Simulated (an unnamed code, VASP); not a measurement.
# Two plane-wave programs on ZnSe

```
Zn Se
1.0
    -0.02437    2.82050    2.84487
     2.82050   -0.02437    2.84487
     2.79613    2.79613    0.00000
Zn Se
1 1
Direct
  0.99856 0.99856 0.00144
  0.25144 0.25144 0.24856
```

Change from the starting cell: strained cell.

Alike in both runs: functional PBEsol; k mesh 8 × 8 × 8; occupations gaussian, width 0.02 eV; no spin polarisation.

The unnamed code relaxed the structure, and its values are those at the end. VASP's run is a single point on that final structure, the one shown.

```csv
,VASP,unnamed code
version,VASP 6.6.1,unnamed code
potentials or method,"VASP PAW PBE potentials, release 64 (Zn, Se)","scalar-relativistic, plane waves, PAW"
plane-wave cutoff (eV),500,600
valence electrons in the cell,18,28
```

VASP gave:

```
gap on the k mesh at the Fermi level (eV) : 1.13
least direct gap on the mesh (eV)         : 1.13
pressure (GPa)                            : -0.5
```

Problem. Which values does the unnamed code return?

Solution. gap on the k mesh at the Fermi level (eV): 1.12; least direct gap on the mesh (eV): 1.12; pressure (GPa): -0.8.

VASP's potentials were made for PBE, not for PBEsol, and the unnamed code warns of the same on its side. VASP's potentials hold 18 valence electrons a cell and the unnamed code's 28, so a difference there can come from the potentials and not from the codes. The unnamed code's warnings: stress scf threshold loose.

Time and hardware:

|  | unnamed code | VASP |
| --- | --- | --- |
| wall time | 9.9 s | not given |
| run on | 4 threads | 1 core |
| processor | AMD EPYC 7R43 (Zen 3) | Intel Xeon 8259CL |
| launch command | `dft run input.yaml --threads 4 --pin off --max-ram 10240MiB --backend cpu --events-out ev --progress --plain --runs-dir out` | `mpirun -np 1 vasp_std > vasp.out` |

Each run was timed once on a shared host, so it is rough. The unnamed code's time covers its whole relaxation, of 2 steps. The unnamed code was a development build.
